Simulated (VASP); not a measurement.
A run of VASP 6.6.1 is set up as follows.

File INCAR:

```
PREC     = Accurate       # precision mode
ENCUT    = 520            # plane-wave cutoff, eV
EDIFF    = 1E-6           # SCF threshold, eV
ISMEAR   = 0              # smearing method
SIGMA    = 0.1            # smearing width, eV
LREAL    = F              # projectors in reciprocal space
LASPH    = T              # aspherical terms in the spheres
NELM     = 120            # most SCF steps
ALGO     = Normal         # electronic algorithm
ISIF     = 2              # what is computed and relaxed
LWAVE    = F              # write WAVECAR
LCHARG   = T              # write CHGCAR
LDIPOL   = T            
IDIPOL   = 3            
DIPOL    = 0.5 0.5 0.324
GGA      = PE             # functional
IVDW     = 12             # dispersion correction
LELF     = T              # ELF
LVHAR    = T            
LVACPOTAV= T            
NBANDS   = 56             # bands
GGA_COMPAT= F            
NELMDL   = -8
```

File KPOINTS:

```
regular mesh
0
Gamma
  7 5 1
```

POSCAR

```
Sn2NO2
1.0
    3.8363720854      0.0000000000      0.0000000000
    0.0000000000      6.1139355937      0.0000000000
    0.0000000000      0.0000000000     23.2216647157
O Sn N
4 4 2
Direct
    0.0000000000      0.3937311051      0.1722529392
    0.5000000000      0.5905966576      0.2365705673
    0.0000000000      0.7891442786      0.3005721503
    0.5000000000      0.9914786678      0.3626641250
    0.5000000000      0.2462583311      0.2035430123
    0.0000000000      0.7380694316      0.2052804941
    0.5000000000      0.6484830883      0.3348315348
    0.0000000000      0.1189669940      0.3315166307
    0.7500000000      1.2414786678      0.5219980938
    0.7500000000      1.2414786678      0.5693676520
```

Potentials or basis: VASP PAW PBE potentials, release 64 (O, Sn_d, N).

Command:

```sh
$ cat potpaw_PBE.64/O/POTCAR potpaw_PBE.64/Sn_d/POTCAR potpaw_PBE.64/N/POTCAR > POTCAR
$ mpirun -np 1 vasp_std > vasp.out
```

(1) What does it give for the band gap on the k mesh?

(2) What does it give for the largest force?

(3) Predict the dispersion energy per atom.

Answers

(1) 0.90 eV (least direct gap 0.95 eV).

(2) 2.137 eV/Å.

(3) -0.127 eV.

Caveat: the standard files for N, O and F lose accuracy on very short bonds; spin-orbit coupling is left out, which moves the levels of the heavy elements.

The PBE+D3(BJ) single point behind this (10 atoms in its input) needed 37 min of wall time on one MPI rank of Intel Xeon 8259CL. The host was shared with other jobs, which can slow a run.
